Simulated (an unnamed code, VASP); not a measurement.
**RbGaAsO4: VASP beside the unnamed code**

```
Rb Ga As O
1.0
     0.00000    4.23186    4.23186
     4.23186    0.00000    4.23186
     4.23186    4.23186    0.00000
Rb Ga As O
1 1 1 4
Direct
  0.00000 0.00000 0.00000
  0.25000 0.25000 0.25000
  0.50000 0.50000 0.50000
  0.37817 0.86550 0.37817
  0.37817 0.37817 0.37817
  0.86550 0.37817 0.37817
  0.37817 0.37817 0.86550
```

Alike in both runs: functional PBE; k mesh 4 × 4 × 4; occupations gaussian, width 0.1 eV; no spin polarisation.

The unnamed code relaxed the structure, and its values are those at the end. VASP's run is a single point on that final structure, the one shown.

|  | VASP | unnamed code |
| --- | --- | --- |
| version | VASP 6.6.1 | unnamed code |
| potentials or method | VASP PAW PBE potentials, release 64 (Rb_sv, Ga_d, As, O) | scalar-relativistic, plane waves, PAW |
| plane-wave cutoff (eV) | 520 | 420 |
| valence electrons in the cell | 51 | 61 |

The unnamed code gave:

```
gap on the k mesh at the Fermi level (eV) : none
pressure (GPa)                            : 0.2
rms of the force components (eV/Å)        : 0.005
```

Question: Estimate VASP's values.

Answer: gap on the k mesh at the Fermi level (eV): none; pressure (GPa): 0.6; rms of the force components (eV/Å): 0.058.

A gap of «none» marks a metal or a gap that the smearing closes. VASP's potentials hold 51 valence electrons a cell and the unnamed code's 61, so a difference there can come from the potentials and not from the codes.

Time and hardware:

|  | VASP | unnamed code |
| --- | --- | --- |
| wall time | not given | 39 s |
| run on | 1 core | 1 thread |
| processor | virtual AMD Turin | Intel Xeon Platinum 8259CL (Skylake/Cascade Lake) |
| launch command | `mpirun -np 1 vasp_std > vasp.out` | `dft run input.yaml --threads 1 --pin off --max-ram 2048MiB --backend cpu --events-out ev --progress --plain --runs-dir out` |

Each run was timed once on a host shared with other jobs, which can slow it. The unnamed code's time covers its whole relaxation, of 8 steps. The unnamed code was a development build. These times show the scale of the cost.
